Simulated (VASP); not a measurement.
# Mg (Fm-3m) in VASP: relaxation of cell and atoms with PBE

Aim: the relaxation of cell and atoms of Mg with PBE.

Program: VASP 6.6.1. These are calculated values, not measurements. Logs are shortened: lines on timing, memory, paths and dates and some standing lists are left out, and cuts for length are marked.

### 1 The cell of the first run

The structure is cubic, space group Fm-3m (No. 225). Conventional cell: a = 4.512 Å, b = 4.512 Å, c = 4.512 Å, α = 90.00°, β = 90.00°, γ = 90.00°. Within 4.2 Å of Mg (site symmetry m-3m) lie 12 Mg at 3.19 Å.

This isn't the form of Mg at room conditions, which is hcp.

### 2 Relaxation of cell and atoms, PBE

Contents of INCAR:

```
PREC = Accurate
ENCUT = 600
EDIFF = 1E-6
ISMEAR = 0
SIGMA = 0.1
LREAL = False
LASPH = True
NELM = 60
ALGO = Normal
ISIF = 3
LWAVE = False
LCHARG = False
GGA = PE
IBRION = 2
NSW = 80
EDIFFG = -0.01
```

Contents of KPOINTS:

```
regular mesh
0
Gamma
  16 16 16
```

Contents of POSCAR:

```
Mg
1.0
    0.0000000000      2.2561674761      2.2561674761
    2.2561674761      0.0000000000      2.2561674761
    2.2561674761      2.2561674761      0.0000000000
Mg
1
Direct
    0.0000000000      0.0000000000      0.0000000000
```

Potentials or basis: VASP PAW PBE potentials, release 64 (Mg).

The run is started by

```sh
$ cat potpaw_PBE.64/Mg/POTCAR > POTCAR
$ mpirun -np 1 vasp_std > vasp.out
```

OUTCAR:

```text
PREC = Accurate
   ENCUT = 600
   EDIFF = 1E-6
   ISMEAR = 0
   LREAL = False
   LASPH = True
   NELM = 60
   ISIF = 3
   GGA = PE
   IBRION = 2
   NSW = 80
   EDIFFG = -0.01

 ion  position               nearest neighbor table
   1  0.000  0.000  0.000-

  LATTYP: Found a face centered cubic cell.
 ALAT       =     4.5123349522

  Lattice vectors:

 A1 = (   0.0000000000,   2.2561674761,   2.2561674761)
 A2 = (   2.2561674761,   0.0000000000,   2.2561674761)
 A3 = (   2.2561674761,   2.2561674761,   0.0000000000)

Analysis of symmetry for initial positions (statically):
=====================================================================
 Subroutine PRICEL returns:
 Original cell was already a primitive cell.

 Routine SETGRP: Setting up the symmetry group for a
 face centered cubic supercell.

 Subroutine GETGRP returns: Found 48 space group operations
 (whereof 48 operations were pure point group operations)
 out of a pool of 48 trial point group operations.

The static configuration has the point symmetry O_h .

Analysis of symmetry for dynamics (positions and initial velocities):
=====================================================================
 Subroutine PRICEL returns:
 Original cell was already a primitive cell.

 Routine SETGRP: Setting up the symmetry group for a
 face centered cubic supercell.

 Subroutine GETGRP returns: Found 48 space group operations
 (whereof 48 operations were pure point group operations)
 out of a pool of 48 trial point group operations.

The dynamic configuration has the point symmetry O_h .

 Subroutine INISYM returns: Found 48 space group operations
 (whereof 48 operations are pure point group operations),
 and found     1 'primitive' translations

----------------------------------------------------------------------------------------

                                     Primitive cell

  volume of cell :      22.9691

  direct lattice vectors                    reciprocal lattice vectors
     0.000000000  2.256167476  2.256167476    -0.221614754  0.221614754  0.221614754
     2.256167476  0.000000000  2.256167476     0.221614754 -0.221614754  0.221614754
     2.256167476  2.256167476  0.000000000     0.221614754  0.221614754 -0.221614754

  length of vectors
     3.190702644  3.190702644  3.190702644     0.383848013  0.383848013  0.383848013

  position of ions in fractional coordinates (direct lattice)
     0.000000000  0.000000000  0.000000000

  ion indices of the primitive-cell ions
   primitive index   ion index
                 1           1

----------------------------------------------------------------------------------------

 KPOINTS: regular mesh

Automatic generation of k-mesh.
 Grid dimensions read from file:
 generate k-points for:   16   16   16

 Generating k-lattice:

  Cartesian coordinates                     Fractional coordinates (reciprocal lattice)
    -0.013850922  0.013850922  0.013850922     0.062500000  0.000000000  0.000000000
     0.013850922 -0.013850922  0.013850922     0.000000000  0.062500000  0.000000000
     0.013850922  0.013850922 -0.013850922     0.000000000  0.000000000  0.062500000

  Length of vectors
     0.023990501  0.023990501  0.023990501

  Shift w.r.t. Gamma in fractional coordinates (k-lattice)
     0.000000000  0.000000000  0.000000000

 Subroutine IBZKPT returns following result:
 ===========================================
[... 38 lines left out ...]
 SYSTEM =  unknown system
   PREC   = accura    normal or accurate (medium, high low for compatibility)
   ISTART =      0    job   : 0-new  1-cont  2-samecut
   ICHARG =      2    charge: 1-file 2-atom 10-const
   ISPIN  =      1    spin polarized calculation?
   LNONCOLLINEAR =      F non collinear calculations
   LSORBIT =      F    spin-orbit coupling
   LASPH  =      T    aspherical Exc in radial PAW
   ENCUT  =  600.0 eV  44.10 Ry    6.64 a.u.   6.37  6.37  6.37*2*pi/ulx,y,z
   NELM   =     60;   NELMIN=  2; NELMDL= -5     # of ELM steps
   EDIFF  = 0.1E-05   stopping-criterion for ELM
   LREAL  =      F    real-space projection
   EDIFFG = -.1E-01   stopping-criterion for IOM
   NSW    =     80    number of steps for IOM
   IBRION =      2    ionic relax: 0-MD 1-quasi-New 2-CG
   NFREE  =      1    steps in history (QN), initial steepest desc. (CG)
   ISIF   =      3    stress and relaxation
   ISYM   =      2    0-nonsym 1-usesym 2-fastsym
   POTIM  = 0.5000    time-step for ionic-motion
   TEBEG  =    0.0;   TEEND  =   0.0 temperature during run
   PSTRESS=    0.0 pullay stress
   NELECT =       2.0000    total number of electrons
   NUPDOWN=      -1.0000    fix difference up-down
   EMIN   =  10.00;   EMAX   =-10.00  energy-range for DOS
   EFERMI =   0.00;   METHOD = LEGACY
   ISMEAR =     0;   SIGMA  =   0.10  broadening in eV -4-tet -1-fermi 0-gaus
   EFERMI_NEDOS =   21; number of points for ismear=-14 and -15
   IALGO  =     38    algorithm
   IMIX   =      4    mixing-type and parameters
     AMIX     =   0.40;   BMIX     =  1.00
     AMIX_MAG =   1.60;   BMIX_MAG =  1.00
  volume/ion in A,a.u.               =      22.97       155.00
  Fermi-wavevector in a.u.,A,eV,Ry     =   0.725610  1.371205  7.163610  0.526510
  Thomas-Fermi vector in A             =   1.816376
   LORBIT       =      0    0 simple, 1 ext, 2 COOP (PROOUT), +10 PAW based schemes
   GGA     = PE    functional components
   LHFCALC =     F    Hartree Fock is set to
   AEXX    =    0.0000 exact exchange contribution
   IVDW    =     0    specifies the selected vdW correction
   LEPSILON=     F    determine dielectric tensor
   LRPA    =     F    only Hartree local field effects (RPA)
 conjugate gradient relaxation of ions
 non-spin polarized calculation
 Gauss-broadening in eV      SIGMA  =   0.10
  energy-cutoff  :      600.00
  volume of cell :       22.97
 maximum number of plane-waves:       785
 NGX is ok and might be reduce to    28

--------------------------------------- Ionic step        1  -------------------------------------------

 number of electron       2.0000000 magnetization

 Free energy of the ion-electron system (eV)
  ---------------------------------------------------
  ext. energy  EPLUGINS =         0.00000000
  ---------------------------------------------------
  free energy    TOTEN  =        -1.49301116 eV

  energy without entropy =       -1.49019889  energy(sigma->0) =       -1.49160502

------------------------ aborting loop because EDIFF is reached ----------------------------------------

  FORCE on cell =-STRESS in cart. coord.  units (eV):
  Direction    XX          YY          ZZ          XY          YZ          ZX
  --------------------------------------------------------------------------------------
  -------------------------------------------------------------------------------------
  Total        0.0169614      0.0169614      0.0169614      0.0000000     -0.0000000      0.0000000
  in kB        1.1831214      1.1831214      1.1831214      0.0000000     -0.0000000      0.0000000
  external PRESSURE =       1.1831214 kB  Pullay stress =       0.0000000 kB

 VOLUME and BASIS-vectors are now :
 -----------------------------------------------------------------------------
  energy-cutoff  :      600.00
  volume of cell :       22.97
      direct lattice vectors                 reciprocal lattice vectors
     0.000000000  2.256167476  2.256167476    -0.221614754  0.221614754  0.221614754
     2.256167476  0.000000000  2.256167476     0.221614754 -0.221614754  0.221614754
     2.256167476  2.256167476  0.000000000     0.221614754  0.221614754 -0.221614754

 POSITION                                       TOTAL-FORCE (eV/Angst)
 -----------------------------------------------------------------------------------
      0.00000      0.00000      0.00000         0.000000      0.000000      0.000000
 -----------------------------------------------------------------------------------
    total drift:                               -0.000000     -0.000000     -0.000000

  FREE ENERGIE OF THE ION-ELECTRON SYSTEM (eV)
  ---------------------------------------------------
  free  energy   TOTEN  =        -1.4930111557 eV

  energy  without entropy=       -1.4901988938  energy(sigma->0) =       -1.49160502

--------------------------------------- Ionic step        2  -------------------------------------------

 number of electron       2.0000000 magnetization

 Free energy of the ion-electron system (eV)
  ---------------------------------------------------
  ext. energy  EPLUGINS =         0.00000000
  ---------------------------------------------------
  free energy    TOTEN  =        -1.49303700 eV

  energy without entropy =       -1.49023036  energy(sigma->0) =       -1.49163368

 E-fermi :   2.5953     XC(G=0):  -8.4827

 val. band max:        2.5532661966   @ k =  -0.3750   0.1875   0.0625
 cond. band min:       2.5953908146   @ k =  -0.4375   0.4375   0.0000
 fundamental gap:      0.0421246180
 Fermi energy:         2.5952883294

 k-point     1 :       0.0000    0.0000    0.0000
  band No.  band energies     occupation
      1      -4.3018      2.00000
      2      14.9467      0.00000
      3      14.9467      0.00000
      4      14.9467      0.00000
      5      16.8626      0.00000
[... 177 lines left out ...]
 k-point    24 :      -0.0625    0.0625    0.0000
  band No.  band energies     occupation
      1      -4.0708      2.00000
      2      12.6301      0.00000
      3      13.4357      0.00000
      4      15.1713      0.00000
      5      17.0303      0.00000

 [... further k-points ...]
[... 5 lines left out ...]
  --------------------------------------------------------------------------------------
  -------------------------------------------------------------------------------------
  Total        0.0046267      0.0046267      0.0046267     -0.0000000     -0.0000000      0.0000000
  in kB        0.3219349      0.3219349      0.3219349     -0.0000000     -0.0000000      0.0000000
  external PRESSURE =       0.3219349 kB  Pullay stress =       0.0000000 kB

 VOLUME and BASIS-vectors are now :
 -----------------------------------------------------------------------------
  energy-cutoff  :      600.00
  volume of cell :       23.03
      direct lattice vectors                 reciprocal lattice vectors
    -0.000000000  2.258013619  2.258013619    -0.221433563  0.221433563  0.221433563
     2.258013619 -0.000000000  2.258013619     0.221433563 -0.221433563  0.221433563
     2.258013619  2.258013619  0.000000000     0.221433563  0.221433563 -0.221433563

 POSITION                                       TOTAL-FORCE (eV/Angst)
 -----------------------------------------------------------------------------------
      0.00000      0.00000      0.00000         0.000000      0.000000      0.000000
 -----------------------------------------------------------------------------------
    total drift:                               -0.000000     -0.000000     -0.000000

  FREE ENERGIE OF THE ION-ELECTRON SYSTEM (eV)
  ---------------------------------------------------
  free  energy   TOTEN  =        -1.4930370014 eV

  energy  without entropy=       -1.4902303613  energy(sigma->0) =       -1.49163368

 reached required accuracy - stopping structural energy minimisation
```

It took 10 s on 1 thread of AMD EPYC 9R45 (Zen 5), shared host; peak memory 0.14 GiB.

Results:

```
Free energy                           : -1.4930 eV
Relaxed volume                        : 23.03 Å³/atom
Relaxed cell                          : a = 3.193 Å, b = 3.193 Å, c = 3.193 Å, α = 60.00°, β = 60.00°, γ = 60.00°
Space group after relaxing (to 0.1 Å) : Fm-3m (No. 225)
Energy gained by relaxing             : 0.0 meV/atom
Ionic steps                           : 2
Pressure after relaxing               : 0.0 GPa
Band gap on the k mesh                : zero (bands 1 and 2 overlap by 2.73 eV)
```

Final structure:
```
CELL_PARAMETERS angstrom
0.00000 2.25801 2.25801
2.25801 0.00000 2.25801
2.25801 2.25801 0.00000
ATOMIC_POSITIONS crystal
Mg 0.00000 0.00000 0.00000
```

The gap in the log of VASP goes by the Fermi energy; the results here count the filled bands.